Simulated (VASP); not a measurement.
# Co in VASP: settings compared

The runs below take Co through single point, electric field gradients, elastic constants, with PBEsol+D3(BJ)+U, LDA+U, PBEsol.

Program: VASP 6.6.1. These are calculated values, not measurements. Logs are shortened: lines on timing, memory, paths and dates and some standing lists are left out, and cuts for length are marked.

## (1) The cell of the first run

The structure is hexagonal, space group P6_3/mmc (No. 194). Conventional cell: a = 2.472 Å, b = 2.472 Å, c = 4.021 Å, α = 90.00°, β = 90.00°, γ = 120.00°. Within 3.3 Å of Co (site symmetry -6m2) lie 12 Co at 2.47 Å.

## (2) Single point, PBEsol+D3(BJ)+U, collinear spin, ferromagnetic start

INCAR reads:

```
SYSTEM = Co
PREC = Accurate
ENCUT = 520
EDIFF = 1E-6
ISMEAR = -1
SIGMA = 0.05
LREAL = .False.
LASPH = .True.
NELM = 150
ALGO = Normal
ISIF = 2
LWAVE = .False.
LCHARG = .False.
ISPIN = 2
MAGMOM = -1.54 -0.47
LORBIT = 11
LMAXMIX = 4
LDAU = .True.
LDAUTYPE = 2
LDAUL = 2
LDAUU = 2
LDAUJ = 0
LDAUPRINT = 1
GGA = PS
IVDW = 12
NBANDS = 20
```

KPOINTS reads:

```
regular mesh
0
Gamma
  12 12 7
  0 0 0
```

POSCAR reads:

```
Co
1.0
    2.4719999032      0.0000000000      0.0000000000
   -1.2359999516      2.1408147143      0.0000000000
    0.0000000000      0.0000000000      4.0211440800
Co
2
Direct
    0.6666666667      0.3333333333      0.7500000000
    0.3333333333      0.6666666667      0.2500000000
```

Potentials or basis: VASP PAW PBE potentials, release 64 (Co).

On the command line:

```bash
$ cat potpaw_PBE.64/Co/POTCAR > POTCAR
$ mpirun -np 1 vasp_std > vasp.out
```

OUTCAR:

```text
SYSTEM = Co
   PREC = Accurate
   ENCUT = 520
   EDIFF = 1E-6
   ISMEAR = -1
   LREAL = .False.
   LASPH = .True.
   NELM = 150
   ISIF = 2
   ISPIN = 2
   LORBIT = 11
   GGA = PS
   IVDW = 12
 IVDW          = 12

 ion  position               nearest neighbor table
   1  0.667  0.333  0.750-   2 2.47   2 2.47   2 2.47   2 2.47   2 2.47   2 2.47
   2  0.333  0.667  0.250-   1 2.47   1 2.47   1 2.47   1 2.47   1 2.47   1 2.47

  LATTYP: Found a hexagonal cell.
 ALAT       =     2.4719999032
 C/A-ratio  =     1.6266764715

  Lattice vectors:

 A1 = (   2.4719999032,   0.0000000000,   0.0000000000)
 A2 = (  -1.2359999516,   2.1408147143,   0.0000000000)
 A3 = (   0.0000000000,   0.0000000000,   4.0211440800)

Analysis of symmetry for initial positions (statically):
=====================================================================
 Subroutine PRICEL returns:
 Original cell was already a primitive cell.

 Routine SETGRP: Setting up the symmetry group for a
 hexagonal supercell.

 Subroutine GETGRP returns: Found 24 space group operations
 (whereof 12 operations were pure point group operations)
 out of a pool of 24 trial point group operations.

The static configuration has the point symmetry D_3d.
 The point group associated with its full space group is D_6h.

Analysis of symmetry for dynamics (positions and initial velocities):
=====================================================================
 Subroutine PRICEL returns:
 Original cell was already a primitive cell.

 Routine SETGRP: Setting up the symmetry group for a
 hexagonal supercell.

 Subroutine GETGRP returns: Found 24 space group operations
 (whereof 12 operations were pure point group operations)
 out of a pool of 24 trial point group operations.

The dynamic configuration has the point symmetry D_3d.
 The point group associated with its full space group is D_6h.

Analysis of structural, dynamic, and magnetic symmetry:
=====================================================================
 Subroutine PRICEL returns:
 Original cell was already a primitive cell.

 Routine SETGRP: Setting up the symmetry group for a
 hexagonal supercell.

[... 203 lines left out ...]
  o =  0.5543  v =  1.0000  0.0000  0.0000  0.0000  0.0000  0.0000  0.0000  0.0000  0.0000  0.0000      0.0000  0.0000  0.0000  0.0000  0.0000  0.0000  0.0000  0.0000  0.0000  0.0000
  o =  0.5543  v =  0.0000  0.0000 -0.0000  0.0000 -1.0000  0.0000  0.0000  0.0000  0.0000  0.0000      0.0000  0.0000  0.0000  0.0000  0.0000  0.0000  0.0000  0.0000  0.0000  0.0000
  o =  0.5681  v =  0.0000 -0.0000  1.0000 -0.0000 -0.0000  0.0000  0.0000  0.0000  0.0000  0.0000      0.0000  0.0000  0.0000  0.0000  0.0000  0.0000  0.0000  0.0000  0.0000  0.0000
  o =  0.9141  v =  0.0000  0.0000  0.0000  0.0000  0.0000  0.0000 -0.0000 -1.0000  0.0000 -0.0000      0.0000  0.0000  0.0000  0.0000  0.0000  0.0000  0.0000  0.0000  0.0000  0.0000
  o =  0.9182  v =  0.0000  0.0000  0.0000  0.0000  0.0000  0.0000 -0.0000 -0.0000  0.0000  1.0000      0.0000  0.0000  0.0000  0.0000  0.0000  0.0000  0.0000  0.0000  0.0000  0.0000
  o =  0.9182  v =  0.0000  0.0000  0.0000  0.0000  0.0000  1.0000  0.0000  0.0000  0.0000  0.0000      0.0000  0.0000  0.0000  0.0000  0.0000  0.0000  0.0000  0.0000  0.0000  0.0000
  o =  0.9239  v =  0.0000  0.0000  0.0000  0.0000  0.0000  0.0000  1.0000 -0.0000  0.0000  0.0000      0.0000  0.0000  0.0000  0.0000  0.0000  0.0000  0.0000  0.0000  0.0000  0.0000
  o =  0.9239  v =  0.0000  0.0000  0.0000  0.0000  0.0000  0.0000  0.0000 -0.0000 -1.0000  0.0000      0.0000  0.0000  0.0000  0.0000  0.0000  0.0000  0.0000  0.0000  0.0000  0.0000

 number of electron      17.9999990 magnetization      -3.4875273

 Free energy of the ion-electron system (eV)
  ---------------------------------------------------
  ext. energy  EPLUGINS =         0.00000000
  ---------------------------------------------------
  free energy    TOTEN  =       -12.16522292 eV

  energy without entropy =      -12.15030468  energy(sigma->0) =      -12.15776380

 E-fermi :  10.3462     XC(G=0): -13.6753

 val. band max:       10.3398576008   @ k =   0.1667   0.1667   0.1429
 cond. band min:      10.3510847109   @ k =   0.1667   0.1667   0.4286
 fundamental gap:      0.0112271101
 Fermi energy:        10.3461546353

 spin component 1

 k-point     1 :       0.0000    0.0000    0.0000
  band No.  band energies     occupation
      1       1.3109      1.00000
      2       6.0349      1.00000
      3       9.3226      1.00000
      4       9.4278      1.00000
      5       9.4278      1.00000
      6       9.8034      0.99998
[... 1097 lines left out ...]
     19      33.5739      0.00000
     20      34.9845      0.00000

 [... further k-points ...]

------------------------ aborting loop because EDIFF is reached ----------------------------------------

 Edisp (eV)   -0.77596

 E8    (eV) :    -0.5136

  FORCE on cell =-STRESS in cart. coord.  units (eV):
  Direction    XX          YY          ZZ          XY          YZ          ZX
  --------------------------------------------------------------------------------------
  -------------------------------------------------------------------------------------
  Total      -1.69118    -1.69118    -1.68477     0.00000     0.00000     0.00000
  in kB    -127.32775  -127.32775  -126.84505     0.00000     0.00000     0.00000
  external pressure =     -127.17 kB  Pullay stress =        0.00 kB

 VOLUME and BASIS-vectors are now :
 -----------------------------------------------------------------------------
  energy-cutoff  :      520.00
  volume of cell :       21.28
      direct lattice vectors                 reciprocal lattice vectors
     2.471999903  0.000000000  0.000000000     0.404530760  0.233555943  0.000000000
    -1.235999952  2.140814714  0.000000000     0.000000000  0.467111887  0.000000000
     0.000000000  0.000000000  4.021144080     0.000000000  0.000000000  0.248685444

 POSITION                                       TOTAL-FORCE (eV/Angst)
 -----------------------------------------------------------------------------------
      1.23600      0.71360      3.01586         0.000000      0.000000     -0.000000
     -0.00000      1.42721      1.00529        -0.000000     -0.000000      0.000000
 -----------------------------------------------------------------------------------
    total drift:                                0.000000     -0.000000     -0.000000

  FREE ENERGIE OF THE ION-ELECTRON SYSTEM (eV)
  ---------------------------------------------------
  free  energy   TOTEN  =       -12.9411815773 eV

  energy  without entropy=      -12.9262633340  energy(sigma->0) =      -12.93372246

 total charge

# of ion       s       p       d       tot
------------------------------------------
    1        0.497   0.532   7.307   8.336
    2        0.497   0.532   7.308   8.336
--------------------------------------------------
tot          0.994   1.063  14.615  16.672

 magnetization (x)

# of ion       s       p       d       tot
------------------------------------------
    1        0.017   0.067  -1.863  -1.779
    2        0.017   0.067  -1.863  -1.779
--------------------------------------------------
tot          0.034   0.134  -3.726  -3.558
```

OSZICAR:

```text
N       E                     dE             d eps       ncg     rms          rms(c)
DAV:   1     0.867137077501E+02    0.86714E+02   -0.78311E+03  6464   0.119E+03
DAV:   2    -0.925463230622E+01   -0.95968E+02   -0.86622E+02  6156   0.217E+02
DAV:   3    -0.140142729363E+02   -0.47596E+01   -0.45383E+01  6884   0.581E+01
DAV:   4    -0.140842561477E+02   -0.69983E-01   -0.69927E-01  7288   0.628E+00
DAV:   5    -0.140863682840E+02   -0.21121E-02   -0.21120E-02  7096   0.107E+00    0.162E+01
DAV:   6    -0.125369531857E+02    0.15494E+01   -0.84238E+00  6900   0.618E+01    0.103E+01
DAV:   7    -0.137984903101E+02   -0.12615E+01   -0.75815E+00  7616   0.621E+01    0.183E+01
DAV:   8    -0.121677644667E+02    0.16307E+01   -0.40718E+00  7900   0.423E+01    0.506E+00
DAV:   9    -0.121916287855E+02   -0.23864E-01   -0.19528E-01  7704   0.770E+00    0.262E+00
DAV:  10    -0.121638402861E+02    0.27788E-01   -0.41581E-02  9488   0.441E+00    0.998E-01
DAV:  11    -0.121662885911E+02   -0.24483E-02   -0.28826E-02  7812   0.171E+00    0.752E-01
DAV:  12    -0.121650632264E+02    0.12254E-02   -0.47067E-03  7972   0.189E+00    0.333E-01
DAV:  13    -0.121650396596E+02    0.23567E-04   -0.12624E-03  9368   0.830E-01    0.172E-01
DAV:  14    -0.121652031908E+02   -0.16353E-03   -0.26001E-04  8480   0.257E-01    0.538E-02
DAV:  15    -0.121652142424E+02   -0.11052E-04   -0.48800E-05  8776   0.107E-01    0.220E-02
DAV:  16    -0.121652205797E+02   -0.63373E-05   -0.91722E-06  7172   0.389E-02    0.142E-02
DAV:  17    -0.121652226999E+02   -0.21202E-05   -0.19758E-06  4468   0.219E-02    0.710E-03
DAV:  18    -0.121652229232E+02   -0.22330E-06   -0.65260E-07  3088   0.869E-03
   1 F= -.12941182E+02 E0= -.12933722E+02  d E =-.149182E-01  mag=    -3.4881
```

Wall time 2 min (1 thread of Intel Xeon Platinum 8259CL at 2.50GHz (Skylake/Cascade Lake), shared host); peak memory 0.17 GiB.

What came out:

| Item | Value |
| --- | --- |
| Free energy | -12.9412 eV |
| Pressure | -12.7 GPa |
| Net moment | -3.49 μB per cell |
| Site moments | Co -1.78 μB |
| Valence electrons inside the program's atomic spheres | Co 8.34 |
| Dispersion energy per atom | -0.388 eV |

Levels at points of the mesh, in eV from the Fermi level:
Spin up:
| k point | band 4 | band 5 | band 6 | band 7 | band 8 | band 9 | band 10 | band 11 |
| --- | --- | --- | --- | --- | --- | --- | --- | --- |
| (0.00, 0.00, 0.00) | -0.92 | -0.92 | -0.54 | -0.54 | -0.21 | -0.02 | -0.02 | 1.22 |
| (0.50, 0.00, 0.00) | -1.86 | -1.01 | -0.98 | -0.62 | 1.33 | 1.49 | 1.49 | 2.67 |
Spin down:
| k point | band 8 | band 9 | band 10 | band 11 | band 12 | band 13 | band 14 | band 15 |
| --- | --- | --- | --- | --- | --- | --- | --- | --- |
| (0.00, 0.00, 0.00) | -2.72 | -2.72 | -1.61 | -1.61 | -0.18 | 6.06 | 22.14 | 24.72 |
| (0.50, 0.00, 0.00) | -1.42 | -1.39 | -1.27 | 0.99 | 3.10 | 9.56 | 10.32 | 12.33 |

Eigenvalues of the final occupation matrices:
| site | spin | trace | eigenvalues |
| --- | --- | --- | --- |
| site 1 d | 1 | 2.74 | 0.53 0.53 0.55 0.55 0.57 |
| site 1 d | 2 | 4.60 | 0.91 0.92 0.92 0.92 0.92 |
| site 2 d | 1 | 2.74 | 0.53 0.53 0.55 0.55 0.57 |
| site 2 d | 2 | 4.60 | 0.91 0.92 0.92 0.92 0.92 |

Caveat: the cell stands under tension; the PAW data sets were made with another functional, which shifts forces and pressure a little; the U is typed as a test and isn't derived for this compound.

## (3) Electric field gradients, LDA+U, collinear spin, antiferromagnetic start

INCAR reads:

```
SYSTEM = Co
PREC = Accurate ; ENCUT = 520
EDIFF = 1E-8 ; ISMEAR = 1
SIGMA = 0.025 ; LREAL = .False.
LASPH = .True. ; NELM = 150
ALGO = Normal ; ISIF = 2
LWAVE = .False. ; LCHARG = .False.
ISPIN = 2 ; MAGMOM = 2 -2
LORBIT = 11 ; LMAXMIX = 4
LDAU = .True. ; LDAUTYPE = 2
LDAUL = 2 ; LDAUU = 1
LDAUJ = 0 ; LDAUPRINT = 1
LEFG = .True. ; NBANDS = 20
```

KPOINTS reads:

```
regular mesh
0
Gamma
  9 9 5
  0 0 0
```

POSCAR reads:

```
Co
1.0
    2.4719999032      0.0000000000      0.0000000000
   -1.2359999516      2.1408147143      0.0000000000
    0.0000000000      0.0000000000      4.0211440800
Co
2
Direct
    0.6684170000      0.3312730000      0.7577780000
    0.3182040000      0.6555270000      0.2443420000
```

Potentials or basis: VASP PAW LDA potentials, release 64 (Co).

On the command line:

```bash
$ cat potpaw_LDA.64/Co/POTCAR > POTCAR
$ mpirun -np 1 vasp_std > vasp.out
```

OUTCAR:

```text
SYSTEM = Co
   PREC = Accurate
   ENCUT = 520
   EDIFF = 1E-8
   ISMEAR = 1
   LREAL = .False.
   LASPH = .True.
   NELM = 150
   ISIF = 2
   ISPIN = 2
   LORBIT = 11

 ion  position               nearest neighbor table
   1  0.668  0.331  0.758-   2 2.40   2 2.43   2 2.43   2 2.49   2 2.52   2 2.52
   2  0.318  0.656  0.244-   1 2.40   1 2.43   1 2.43   1 2.49   1 2.52   1 2.52

  LATTYP: Found a hexagonal cell.
 ALAT       =     2.4719999032
 C/A-ratio  =     1.6266764715

  Lattice vectors:

 A1 = (   2.4719999032,   0.0000000000,   0.0000000000)
 A2 = (  -1.2359999516,   2.1408147143,   0.0000000000)
 A3 = (   0.0000000000,   0.0000000000,   4.0211440800)

Analysis of symmetry for initial positions (statically):
[... 1419 lines left out ...]
 Electric field gradients after diagonalization (V/A^2)
 (convention: |V_zz| > |V_xx| > |V_yy|)
----------------------------------------------------------------------
 ion       V_xx      V_yy      V_zz     asymmetry (V_yy - V_xx)/ V_zz
----------------------------------------------------------------------
   1      -9.773    -5.774    15.546       0.257
   2      -9.778    -5.773    15.551       0.258
----------------------------------------------------------------------

           NMR quadrupolar parameters

 Cq : quadrupolar parameter    Cq=e*Q*V_zz/h
 eta: asymmetry parameters     (V_yy - V_xx)/ V_zz
 Q  : nuclear electric quadrupole moment in mb (millibarn)
----------------------------------------------------------------------
 ion       Cq(MHz)       eta       Q (mb)
----------------------------------------------------------------------
   1       0.038       0.257       1.000
   2       0.038       0.258       1.000
----------------------------------------------------------------------

 total charge

# of ion       s       p       d       tot
------------------------------------------
    1        0.492   0.524   7.322   8.337
    2        0.492   0.524   7.322   8.337
--------------------------------------------------
tot          0.983   1.048  14.643  16.674

 magnetization (x)

# of ion       s       p       d       tot
------------------------------------------
    1       -0.001   0.009   1.129   1.138
    2        0.001  -0.009  -1.129  -1.138
--------------------------------------------------
tot          0.000   0.000   0.000   0.000
```

Wall time 3.8 min (1 thread of Intel Xeon Platinum 8259CL at 2.50GHz (Skylake/Cascade Lake), shared host); peak memory 0.22 GiB.

What came out:

```yaml
Free_energy: -13.9754 eV
Pressure: -20.0 GPa
Largest_force: 0.356 eV/Å
Band_gap_on_the_k_mesh: zero (filled and empty bands overlap)
Net_moment: 0.00 μB per cell
Site_moments: Co +1.14, -1.14 μB
Largest_electric_field_gradient_by_atom: Co +15.5, +15.6 V/Å²
Valence_electrons_inside_the_program's_atomic_spheres: Co 8.34
```

Forces in eV/Å, atoms in the order of the input:
```
Co  -0.095 -0.060 -0.337
Co   0.095  0.060  0.337
```

Electric field gradients, principal values (V/Å²):
| atom | least | middle | greatest (by size) |
| --- | --- | --- | --- |
| 1 Co | -5.774 | -9.773 | 15.546 |
| 2 Co | -5.773 | -9.778 | 15.551 |

Eigenvalues of the final occupation matrices:
| site | spin | trace | eigenvalues |
| --- | --- | --- | --- |
| site 1 d | 1 | 4.24 | 0.82 0.83 0.85 0.87 0.87 |
| site 1 d | 2 | 3.11 | 0.58 0.60 0.63 0.63 0.67 |
| site 2 d | 1 | 3.11 | 0.58 0.60 0.63 0.63 0.67 |
| site 2 d | 2 | 4.24 | 0.82 0.83 0.85 0.87 0.87 |

Caveat: the cell stands under tension; without QUAD_EFG the Cq values of the log hold for a quadrupole moment of 1 mb, not for the nuclei; the U is typed as a test and isn't derived for this compound. The state reached can hang on the start; a lower one may exist.

## (4) Elastic constants, PBEsol, collinear spin, ferromagnetic start

INCAR reads:

```
  PREC = Accurate
  ENCUT = 600
  EDIFF = 1E-8
  ISMEAR = -1
  SIGMA = 0.05
  LREAL = F
  LASPH = T
  NELM = 150
  ALGO = Normal
  ISIF = 3
  LWAVE = F
  LCHARG = F
  ISPIN = 2
  MAGMOM = 2 2
  LORBIT = 11
  LMAXMIX = 4
  GGA = PS
  IBRION = 6
  NFREE = 2
  POTIM = 0.015
  NSW = 1
```

KPOINTS reads:

```
regular mesh
0
Gamma
  9 9 5
```

POSCAR reads:

```
Co
1.0
    2.4719999032      0.0000000000      0.0000000000
   -1.2359999516      2.1408147143      0.0000000000
    0.0000000000      0.0000000000      4.0211440800
Co
2
Direct
    0.6666666667      0.3333333333      0.7500000000
    0.3333333333      0.6666666667      0.2500000000
```

Potentials or basis: VASP PAW PBE potentials, release 64 (Co).

On the command line:

```bash
$ cat potpaw_PBE.64/Co/POTCAR > POTCAR
$ mpirun -np 1 vasp_std > vasp.out
```

Wall time 13 min (1 thread of Intel Xeon Platinum 8259CL at 2.50GHz (Skylake/Cascade Lake), shared host); peak memory 0.27 GiB.

Results (log left out):

| Quantity | Value |
| --- | --- |
| Net moment | 3.06 μB per cell |
| Site moments | Co +1.54 μB |
| Valence electrons inside the program's atomic spheres | Co 8.31 |
| Voigt bulk modulus | 215 GPa |
| Highest phonon frequency at Γ | 233 cm⁻¹ |

Phonon frequencies in cm⁻¹ (negative: imaginary):
| q point | frequencies |
| --- | --- |
| (0.000, 0.000, 0.000) | 0 0 0 142 142 233 |

Elastic tensor in Voigt notation (GPa, in the Cartesian axes of the cell as first typed):
```
368 174 116   0   0   0
174 368 116   0   0   0
116 116 389   0   0   0
  0   0   0  98   0   0
  0   0   0   0  98   0
  0   0   0   0   0  97
```

Clamped-ion elastic tensor (GPa):
```
393 148 116   0   0   0
148 393 116   0   0   0
116 116 389   0   0   0
  0   0   0  98   0   0
  0   0   0   0  98   0
  0   0   0   0   0 122
```

Note on the elastic constants: the pressures along x, y and z are −7.3, −7.3 and −8.2 GPa, from the first "in kB" line of OUTCAR. That line isn't among those quoted here. With IBRION = 6, VASP's tables follow a convention in which the nine constants of the upper-left block (C11, C12, …, C33) lack the cell's pressure, while stability, moduli and sound speeds follow from the slopes of stress against strain, which include it. So each of those nine had the mean of the pressures along its two axes added, and the others, such as C44, are unchanged. For a stress that isn't hydrostatic this is approximate, and the constants may still be off by about 0.95 GPa. That makes C11 368 GPa in place of 375, and the Voigt bulk modulus 215 GPa in place of 223.

Caveat: the cell is under stress, which shifts elastic constants; the PAW data sets were made with another functional, which shifts forces and pressure a little.

## (5) Summary

| task | level | potentials or basis | spin | U | cell | k mesh | cutoff (eV) | smearing | ions in elastic constants | gap on the mesh (eV) | pressure (GPa) | moment (μB) |
| --- | --- | --- | --- | --- | --- | --- | --- | --- | --- | --- | --- | --- |
| single point | PBEsol+D3(BJ)+U | VASP PAW PBE potentials, release 64 (Co) | collinear, ferromagnetic start | Co d U = 2.0 eV | as given, atomic positions A | 12 × 12 × 7 | 520 | fermi-dirac 0.05 eV | - | none | -12.7 | 3.49 |
| electric field gradients | LDA+U | VASP PAW LDA potentials, release 64 (Co) | collinear, antiferromagnetic start | Co d U = 1.0 eV | as given, atomic positions B | 9 × 9 × 5 | 520 | methfessel-paxton 0.025 eV | - | none | -20.0 | 0.00 |
| elastic constants | PBEsol | VASP PAW PBE potentials, release 64 (Co) | collinear, ferromagnetic start | - | as given, atomic positions A | 9 × 9 × 5 | 600 | fermi-dirac 0.05 eV | relaxed | - | - | 3.06 |

Caveats: the cell stands under tension (at least some runs); the PAW data sets were made with another functional, which shifts forces and pressure a little (at least some runs); the U is typed as a test and isn't derived for this compound (at least some runs); the cell is under stress, which shifts elastic constants (at least some runs).

Absolute energies hang on the potentials; compare differences alone.
